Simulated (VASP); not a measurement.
# CSO in VASP: notebook

CSO is run at these levels: PBE; tasks: single point.

Everything below comes from runs of VASP 6.6.1. Logs are shortened: lines on timing, memory, paths and dates and some standing lists are left out, and cuts for length are marked.

## (1) The cell of the first run

The cell holds a disordered packing, 24 atoms: a = 9.521 Å, b = 9.521 Å, c = 9.521 Å, α = 90.00°, β = 90.00°, γ = 90.00°.

## (2) Single point, PBE

Input file INCAR:

```
SYSTEM = CSO
  ALGO = Normal
  EDIFF = 1E-6
  ENCUT = 1000
  GGA = PE
  GGA_COMPAT = .FALSE.
  ISIF = 2
  ISMEAR = -1
  LASPH = .TRUE.
  LCHARG = .TRUE.
  LELF = .TRUE.
  LREAL = Auto
  LVHAR = .TRUE.
  LWAVE = .FALSE.
  NBANDS = 82
  NELM = 120
  PREC = Accurate
  SIGMA = 0.02
```

Input file KPOINTS:

```
k-points
0
G
  1 1 1
  0 0 0
```

Input file POSCAR:

```
CSO
1.0
    9.5214660000      0.0000000000      0.0000000000
    0.0000000000      9.5214660000      0.0000000000
    0.0000000000      0.0000000000      9.5214660000
O C S
8 8 8
Direct
    0.6559914198      0.5857921459      0.2805030234
    0.7756578661      0.0799666774      0.3403677543
    0.7122747695      0.7942684456      0.5825468473
    0.0468835366      0.3147729562      0.1389806990
    0.1229327501      0.9284389610      0.2549607382
    0.2799778942      0.3690713174      0.7668882082
    0.2705360708      0.5752685563      0.4947347394
    0.4746222903      0.1648485643      0.9490870418
    0.5837231368      0.4951128324      0.2444896616
    0.7540330449      0.1605530073      0.4324649166
    0.7799849309      0.8094236749      0.6835607038
   -0.0405714834      0.2786965789      0.0589930164
    0.1278794673      0.9541387849      0.3727787297
    0.3687037269      0.4477146691      0.7893952465
    0.1561524244      0.5452206624      0.5220099510
    0.4606118428      0.0482698778      0.9809203751
    0.4747378187      0.3826721641      0.1885739024
    0.6938007235      0.2583425704      0.5522783991
    0.8699605712      0.8177942346      0.8229930139
   -0.1379409431      0.2225812706     -0.0545399206
    0.1318914545      0.9695670814      0.5346445600
    0.4931173414      0.5574456707      0.8060943556
   -0.0107336412      0.5239529291      0.5263790261
    0.4434506199     -0.1057295169      1.0240124788
```

Potentials or basis: VASP PAW PBE potentials, release 64 (O_h, C_h, S).

Command:

```bash
$ cat potpaw_PBE.64/O_h/POTCAR potpaw_PBE.64/C_h/POTCAR potpaw_PBE.64/S/POTCAR > POTCAR
$ mpirun -np 1 vasp_gam > vasp.out
```

OUTCAR:

```text
SYSTEM = CSO
   EDIFF = 1E-6
   ENCUT = 1000
   GGA = PE
   ISIF = 2
   ISMEAR = -1
   LASPH = .TRUE.
   LREAL = Auto
   NELM = 120
   PREC = Accurate

 ion  position               nearest neighbor table
   1  0.656  0.586  0.281-   9 1.16
   2  0.776  0.080  0.340-  10 1.18
   3  0.712  0.794  0.583-  11 1.17
   4  0.047  0.315  0.139-  12 1.18
   5  0.123  0.928  0.255-  13 1.15
   6  0.280  0.369  0.767-  14 1.15
   7  0.271  0.575  0.495-  15 1.16
   8  0.475  0.165  0.949-  16 1.16
   9  0.584  0.495  0.244-   1 1.16  17 1.58
  10  0.754  0.161  0.432-   2 1.18  18 1.58
  11  0.780  0.809  0.684-   3 1.17  19 1.58
  12  0.959  0.279  0.059-   4 1.18  20 1.52
  13  0.128  0.954  0.373-   5 1.15  21 1.55
  14  0.369  0.448  0.789-   6 1.15  22 1.59
  15  0.156  0.545  0.522-   7 1.16  23 1.60
  16  0.461  0.048  0.981-   8 1.16  24 1.53
  17  0.475  0.383  0.189-   9 1.58
  18  0.694  0.258  0.552-  10 1.58
  19  0.870  0.818  0.823-  11 1.58
  20  0.862  0.223  0.945-  12 1.52
  21  0.132  0.970  0.535-  13 1.55
  22  0.493  0.557  0.806-  14 1.59
  23  0.989  0.524  0.526-  15 1.60
  24  0.443  0.894  0.024-  16 1.53

  LATTYP: Found a simple cubic cell.
 ALAT       =     9.5214660000

  Lattice vectors:

 A1 = (   9.5214660000,   0.0000000000,   0.0000000000)
 A2 = (   0.0000000000,   9.5214660000,   0.0000000000)
 A3 = (   0.0000000000,   0.0000000000,   9.5214660000)

Analysis of symmetry for initial positions (statically):
=====================================================================
 Subroutine PRICEL returns:
 Original cell was already a primitive cell.

 Routine SETGRP: Setting up the symmetry group for a
 simple cubic supercell.

 Subroutine GETGRP returns: Found  1 space group operations
 (whereof  1 operations were pure point group operations)
 out of a pool of 48 trial point group operations.

The static configuration has the point symmetry C_1 .

Analysis of symmetry for dynamics (positions and initial velocities):
=====================================================================
 Subroutine PRICEL returns:
 Original cell was already a primitive cell.

 Routine SETGRP: Setting up the symmetry group for a
 simple cubic supercell.

 Subroutine GETGRP returns: Found  1 space group operations
 (whereof  1 operations were pure point group operations)
 out of a pool of 48 trial point group operations.

The dynamic configuration has the point symmetry C_1 .

 Subroutine INISYM returns: Found  1 space group operations
 (whereof  1 operations are pure point group operations),
 and found     1 'primitive' translations

----------------------------------------------------------------------------------------

                                     Primitive cell

  volume of cell :     863.2001

  direct lattice vectors                    reciprocal lattice vectors
     9.521466000  0.000000000  0.000000000     0.105025844  0.000000000  0.000000000
     0.000000000  9.521466000  0.000000000     0.000000000  0.105025844  0.000000000
     0.000000000  0.000000000  9.521466000     0.000000000  0.000000000  0.105025844

  length of vectors
     9.521466000  9.521466000  9.521466000     0.105025844  0.105025844  0.105025844

  position of ions in fractional coordinates (direct lattice)
     0.655991420  0.585792146  0.280503023
     0.775657866  0.079966677  0.340367754
     0.712274769  0.794268446  0.582546847
     0.046883537  0.314772956  0.138980699
     0.122932750  0.928438961  0.254960738
     0.279977894  0.369071317  0.766888208
[... 16 lines left out ...]
     0.989266359  0.523952929  0.526379026
     0.443450620  0.894270483  0.024012479

  ion indices of the primitive-cell ions
   primitive index   ion index
                 1           1
                 2           2
                 3           3
                 4           4
                 5           5
                 6           6
[... 16 lines left out ...]
                23          23
                24          24

----------------------------------------------------------------------------------------

 KPOINTS: k-points

Automatic generation of k-mesh.
 Grid dimensions read from file:
 generate k-points for:    1    1    1

 Generating k-lattice:

  Cartesian coordinates                     Fractional coordinates (reciprocal lattice)
     0.105025844  0.000000000  0.000000000     1.000000000  0.000000000  0.000000000
     0.000000000  0.105025844  0.000000000     0.000000000  1.000000000  0.000000000
     0.000000000  0.000000000  0.105025844     0.000000000  0.000000000  1.000000000

  Length of vectors
     0.105025844  0.105025844  0.105025844

  Shift w.r.t. Gamma in fractional coordinates (k-lattice)
     0.000000000  0.000000000  0.000000000

 Subroutine IBZKPT returns following result:
 ===========================================

 Found      1 irreducible k-points:

 Following reciprocal coordinates:
            Coordinates               Weight
  0.000000  0.000000  0.000000      1.000000
   k-points           NKPTS =      1   k-points in BZ     NKDIM =      1   number of bands    NBANDS=     82
   number of dos      NEDOS =    301   number of ions     NIONS =     24
   total plane-waves  NPLWV = 941192
   dimension x,y,z NGX =    98 NGY =   98 NGZ =   98
   dimension x,y,z NGXF=   196 NGYF=  196 NGZF=  196
   ions per type =               8   8   8
   NGX,Y,Z   is equivalent  to a cutoff of  17.11, 17.11, 17.11 a.u.
   NGXF,Y,Z  is equivalent  to a cutoff of  34.22, 34.22, 34.22 a.u.
 SYSTEM =  CSO
   PREC   = accura    normal or accurate (medium, high low for compatibility)
   ISTART =      0    job   : 0-new  1-cont  2-samecut
   ICHARG =      2    charge: 1-file 2-atom 10-const
   ISPIN  =      1    spin polarized calculation?
   LNONCOLLINEAR =      F non collinear calculations
   LSORBIT =      F    spin-orbit coupling
   LASPH  =      T    aspherical Exc in radial PAW
   ENCUT  = 1000.0 eV  73.50 Ry    8.57 a.u.  24.55 24.55 24.55*2*pi/ulx,y,z
   NELM   =    120;   NELMIN=  2; NELMDL= -5     # of ELM steps
   EDIFF  = 0.1E-05   stopping-criterion for ELM
   LREAL  =      T    real-space projection
   EDIFFG = 0.1E-04   stopping-criterion for IOM
   NSW    =      0    number of steps for IOM
   IBRION =     -1    ionic relax: 0-MD 1-quasi-New 2-CG
   NFREE  =      0    steps in history (QN), initial steepest desc. (CG)
   ISIF   =      2    stress and relaxation
   ISYM   =      2    0-nonsym 1-usesym 2-fastsym
   POTIM  = 0.5000    time-step for ionic-motion
   TEBEG  =    0.0;   TEEND  =   0.0 temperature during run
   PSTRESS=    0.0 pullay stress
   NELECT =     128.0000    total number of electrons
   NUPDOWN=      -1.0000    fix difference up-down
   EMIN   =  10.00;   EMAX   =-10.00  energy-range for DOS
   EFERMI =   0.00;   METHOD = LEGACY
   ISMEAR =    -1;   SIGMA  =   0.02  broadening in eV -4-tet -1-fermi 0-gaus
   EFERMI_NEDOS =   21; number of points for ismear=-14 and -15
   IALGO  =     38    algorithm
   IMIX   =      4    mixing-type and parameters
     AMIX     =   0.40;   BMIX     =  1.00
     AMIX_MAG =   1.60;   BMIX_MAG =  1.00
  volume/ion in A,a.u.               =      35.97       242.72
  Fermi-wavevector in a.u.,A,eV,Ry     =   0.866512  1.637469 10.215828  0.750842
  Thomas-Fermi vector in A             =   1.984911
   LORBIT       =      0    0 simple, 1 ext, 2 COOP (PROOUT), +10 PAW based schemes
   GGA     = PE    functional components
   LHFCALC =     F    Hartree Fock is set to
   AEXX    =    0.0000 exact exchange contribution
   IVDW    =     0    specifies the selected vdW correction
   LEPSILON=     F    determine dielectric tensor
   LRPA    =     F    only Hartree local field effects (RPA)
 non-spin polarized calculation
  energy-cutoff  :     1000.00
  volume of cell :      863.20
 maximum number of plane-waves:     31047
 NGX is ok and might be reduce to    98
   NGX = 49   NGY = 49   NGZ = 49

 number of electron     128.0000002 magnetization

 Free energy of the ion-electron system (eV)
  ---------------------------------------------------
  ext. energy  EPLUGINS =         0.00000000
  ---------------------------------------------------
  free energy    TOTEN  =      -159.49382456 eV

  energy without entropy =     -159.49382456  energy(sigma->0) =     -159.49382456

 E-fermi :  -3.1141     XC(G=0):  -5.4024

 val. band max:       -3.6841736141   @ k =   0.0000   0.0000   0.0000
 cond. band min:       0.8246121259   @ k =   0.0000   0.0000   0.0000
 fundamental gap:      4.5087857400
 Fermi energy:        -3.1141423695

 k-point     1 :       0.0000    0.0000    0.0000
  band No.  band energies     occupation
      1     -25.5706      2.00000
      2     -25.3629      2.00000
      3     -25.3442      2.00000
      4     -25.2659      2.00000
      5     -25.2518      2.00000
      6     -25.2370      2.00000
[... 68 lines left out ...]
     75       1.4883      0.00000
     76       1.5220      0.00000
 [bands above 76 left out]

------------------------ aborting loop because EDIFF is reached ----------------------------------------

  FORCE on cell =-STRESS in cart. coord.  units (eV):
  Direction    XX          YY          ZZ          XY          YZ          ZX
  --------------------------------------------------------------------------------------
  -------------------------------------------------------------------------------------
  Total       -0.4868848      3.7711743      3.3181452      1.6111989     -0.7354189      0.8848105
  in kB       -0.9037021      6.9996403      6.1587773      2.9905308     -1.3650040      1.6422882
  external PRESSURE =       4.0849052 kB  Pullay stress =       0.0000000 kB

 VOLUME and BASIS-vectors are now :
 -----------------------------------------------------------------------------
  energy-cutoff  :     1000.00
  volume of cell :      863.20
      direct lattice vectors                 reciprocal lattice vectors
     9.521466000  0.000000000  0.000000000     0.105025844  0.000000000  0.000000000
     0.000000000  9.521466000  0.000000000     0.000000000  0.105025844  0.000000000
     0.000000000  0.000000000  9.521466000     0.000000000  0.000000000  0.105025844

 POSITION                                       TOTAL-FORCE (eV/Angst)
 -----------------------------------------------------------------------------------
      6.24600      5.57760      2.67080         0.950550      0.675836      0.457544
      7.38540      0.76140      3.24080         0.382961      1.065565      1.024398
      6.78190      7.56260      5.54670         0.002954      0.241105     -0.072791
      0.44640      2.99710      1.32330        -0.751058      0.026403     -0.156075
      1.17050      8.84010      2.42760        -0.027857     -0.033148     -2.115674
      2.66580      3.51410      7.30190        -1.427614     -1.233412     -0.056213
[... 16 lines left out ...]
      9.41927      4.98880      5.01190         1.596896     -0.103189      0.377340
      4.22230      8.51477      0.22863        -0.169725     -1.368264      0.392767
 -----------------------------------------------------------------------------------
    total drift:                               -0.010107      0.002056     -0.000696

  FREE ENERGIE OF THE ION-ELECTRON SYSTEM (eV)
  ---------------------------------------------------
  free  energy   TOTEN  =      -159.4938245575 eV

  energy  without entropy=     -159.4938245575  energy(sigma->0) =     -159.49382456
```

Run time: 5.9 min. Hardware: 1 thread of Intel Xeon Platinum 8375C at 2.90GHz (Ice Lake), shared host; peak memory 1.6 GiB.

Results:

| Quantity | Value |
| --- | --- |
| Free energy | -159.4938 eV |
| Pressure | 0.4 GPa |
| Largest force | 3.137 eV/Å |

Forces on the atoms (eV/Å):
```
O    0.951  0.676  0.458
O    0.383  1.066  1.024
O    0.003  0.241 -0.073
O   -0.751  0.026 -0.156
O   -0.028 -0.033 -2.116
O   -1.428 -1.233 -0.056
O    1.406 -0.054  0.311
O    0.117  1.178 -0.470
C   -1.714 -1.095 -0.808
C   -1.101 -0.765 -0.527
C    0.466 -0.344  0.846
C    2.265  0.507  1.416
C   -0.038 -0.344  1.378
C    2.292  1.931  0.018
C   -3.020  0.182 -0.828
C    0.050  0.057  0.001
S    0.732  0.519  0.502
S    0.692 -0.327 -0.482
S   -0.484  0.130 -0.731
S   -1.485 -0.529 -1.259
S    0.077  0.409  0.706
S   -0.814 -0.726  0.077
S    1.597 -0.103  0.377
S   -0.170 -1.368  0.393
```

Stress tensor (GPa, compression positive):
```
-0.09  0.30  0.16
 0.30  0.70 -0.14
 0.16 -0.14  0.62
```

Caveat: the k points lie up to 0.66 Å⁻¹ apart; the atoms stand as in a frame of molecular dynamics.

## (3) Single point, PBE

Input file INCAR:

```
SYSTEM = CSO
PREC = Accurate
ENCUT = 1000
EDIFF = 1E-6
ISMEAR = -1
SIGMA = 0.02
LREAL = Auto
LASPH = .TRUE.
NELM = 120
ALGO = Normal
ISIF = 2
LWAVE = .FALSE.
LCHARG = .TRUE.
GGA = PE
LELF = .TRUE.
LVHAR = .TRUE.
NBANDS = 82
GGA_COMPAT = .FALSE.
```

Input file KPOINTS:

```
regular mesh
0
G
  1 1 1
  0 0 0
```

Input file POSCAR:

```
CSO
1.0
    9.5214660000      0.0000000000      0.0000000000
    0.0000000000      9.5214660000      0.0000000000
    0.0000000000      0.0000000000      9.5214660000
O C S
8 8 8
Direct
    0.5820469844      0.5912523042      0.2219729021
    0.8144406741      0.0605947401      0.3559177197
    0.6902600803      0.8024152064      0.6225465614
    0.0790976108      0.2574730578      0.1626557605
    0.1295767821      0.8961968412      0.2397108133
    0.3240144529      0.3281054071      0.6738957133
    0.2735744683      0.6199436985      0.4693414967
    0.5471460824      0.1145397807      0.8765922458
    0.5256202989      0.4825323160      0.2316310925
    0.7811736887      0.1362489062      0.4466120794
    0.7734074799      0.7960142671      0.7126031854
    0.0374820180      0.2388488492      0.0486739849
    0.1685501005      0.9572910750      0.3388008768
    0.3905450061      0.4082332655      0.7387766553
    0.1566407588      0.5826214179      0.4646701696
    0.5355662032      0.0304956389      0.9654457224
    0.4501394284      0.3369611100      0.2444554332
    0.7363419281      0.2373060893      0.5685029105
    0.8843814212      0.7877134658      0.8337878796
   -0.0182069386      0.2140231476     -0.1040945704
    0.2214162075      1.0390880832      0.4714306579
    0.4792655189      0.5162619975      0.8255769231
    0.0000705855      0.5325639699      0.4587961661
    0.5211110594     -0.0826465351      1.0839278208
```

Potentials or basis: VASP PAW PBE potentials, release 64 (O_h, C_h, S).

Command:

```bash
$ cat potpaw_PBE.64/O_h/POTCAR potpaw_PBE.64/C_h/POTCAR potpaw_PBE.64/S/POTCAR > POTCAR
$ mpirun -np 1 vasp_gam > vasp.out
```

It took 4.5 min on 1 thread of AMD EPYC 9R45 (Zen 5), shared host; peak memory 1.6 GiB.

It converged, with:

```yaml
Free_energy: -160.1232 eV
Pressure: -0.2 GPa
Largest_force: 0.318 eV/Å
```

Forces in eV/Å, atoms in the order of the input:
```
O   -0.036 -0.088  0.003
O   -0.013  0.046  0.038
O    0.008  0.007 -0.007
O    0.001 -0.001  0.008
O    0.002 -0.006 -0.008
O    0.002 -0.004  0.007
O   -0.033  0.001 -0.011
O   -0.016 -0.013  0.032
C   -0.091 -0.187  0.016
C   -0.050  0.107  0.132
C    0.190 -0.021  0.195
C   -0.106 -0.044 -0.268
C    0.095  0.143  0.242
C    0.162  0.201  0.160
C   -0.279 -0.089 -0.009
C   -0.020 -0.186  0.186
S    0.132  0.260 -0.012
S    0.057 -0.164 -0.180
S   -0.179  0.008 -0.191
S    0.095  0.048  0.261
S   -0.089 -0.144 -0.228
S   -0.164 -0.190 -0.152
S    0.298  0.111 -0.003
S    0.032  0.205 -0.211
```

Stress tensor (GPa, compression positive):
```
-0.17 -0.10 -0.09
-0.10 -0.18 -0.08
-0.09 -0.08 -0.24
```

Levels at points of the mesh, in eV from the Fermi level:
| k point | band 62 | band 63 | band 64 | band 65 | band 66 | band 67 |
| --- | --- | --- | --- | --- | --- | --- |
| (0.00, 0.00, 0.00) | -0.59 | -0.58 | -0.55 | 4.48 | 4.52 | 4.57 |

Caveat: the k points lie up to 0.66 Å⁻¹ apart.
